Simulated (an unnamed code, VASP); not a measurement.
**Ir in VASP and in the unnamed code**

File INCAR:

```
  ALGO = Fast
  DIPOL = 0.5 0.5 0.500
  EDIFF = 1E-6
  ENCUT = 520
  GGA = PS
  IDIPOL = 3
  ISIF = 2
  ISMEAR = 0
  LASPH = T
  LCHARG = T
  LDIPOL = T
  LELF = T
  LREAL = F
  LVACPOTAV = T
  LVHAR = T
  LWAVE = F
  NBANDS = 30
  NELM = 100
  PREC = Accurate
  SIGMA = 0.1
```

File KPOINTS:

```
k-points
0
Gamma
  15 15 1
```

The input POSCAR:

```
Ir
1.0
    2.7083818992      0.0000000000      0.0000000000
   -1.3541909496      2.3455275278      0.0000000000
    0.0000000000      0.0000000000     13.8455382420
Ir
5
Direct
    0.6666666667      0.3333333333      0.1805635835
    0.3333333333      0.6666666667      0.3402817917
    0.0000000000      0.0000000000      0.5000000000
    0.6666666667      0.3333333333      0.6597182083
    0.3333333333      0.6666666667      0.8194364165
```

Input for the unnamed code:

```yaml
crystal:
  lattice:
    - [2.7083818992, 0.0, 0.0]
    - [-1.3541909496, 2.3455275278, 0.0]
    - [0.0, 0.0, 13.845538242]
  atoms:
    - { symbol: Ir, position: [0.6666666667, 0.3333333333, 0.1805635835] }
    - { symbol: Ir, position: [0.3333333333, 0.6666666667, 0.3402817917] }
    - { symbol: Ir, position: [0.0, 0.0, 0.5] }
    - { symbol: Ir, position: [0.6666666667, 0.3333333333, 0.6597182083] }
    - { symbol: Ir, position: [0.3333333333, 0.6666666667, 0.8194364165] }
basis:
  ecutwfc: 420
kpoints:
  mp_grid: { grid: [15, 15, 1] }
hamiltonian:
  xc: pbesol
scf:
  occupations: { method: gaussian, width: 0.1 }
output:
  forces: true
  stress: true
  eigenvalues: true
efield:
  axis: 3
  dipole_correction: true
  ramp_width: 0.04
```

Alike in both runs: task single point; functional PBEsol; k mesh 15 × 15 × 1; occupations gaussian, width 0.1 eV; no spin polarisation.

```csv
,VASP,unnamed code
version,VASP 6.6.1,unnamed code
potentials or method,"VASP PAW PBE potentials, release 64 (Ir)","scalar-relativistic, plane waves, PAW"
plane-wave cutoff (eV),520,420
valence electrons in the cell,45,85
```

```tsv
	VASP	unnamed code	unnamed code less VASP
gap on the k mesh at the Fermi level (eV)	none	none	-
rms of the force components (eV/Å)	0.217	0.230	+0.0131
```

VASP's potentials were made for PBE, not for PBEsol. Atom by atom the forces differ by 0.017 eV/Å (rms over components). A gap of «none» marks a metal or a gap that the smearing closes. VASP's potentials hold 45 valence electrons a cell and the unnamed code's 85, so a difference there can come from the potentials and not from the codes. The unnamed code's warnings: vacuum density over bound.

Spin-orbit coupling is off throughout.

Run times:

- unnamed code: 14 s of wall time on 1 thread of an Arm Neoverse V1, started by `dft run input.yaml --threads 1 --pin off --max-ram 2560MiB --backend cpu --events-out ev --progress --plain --runs-dir out`.

Each time is that of a single run on a host shared with other jobs, which can slow it. A run may also have computed things that aren't shown. The unnamed code was a development build. These times show the scale of the cost.
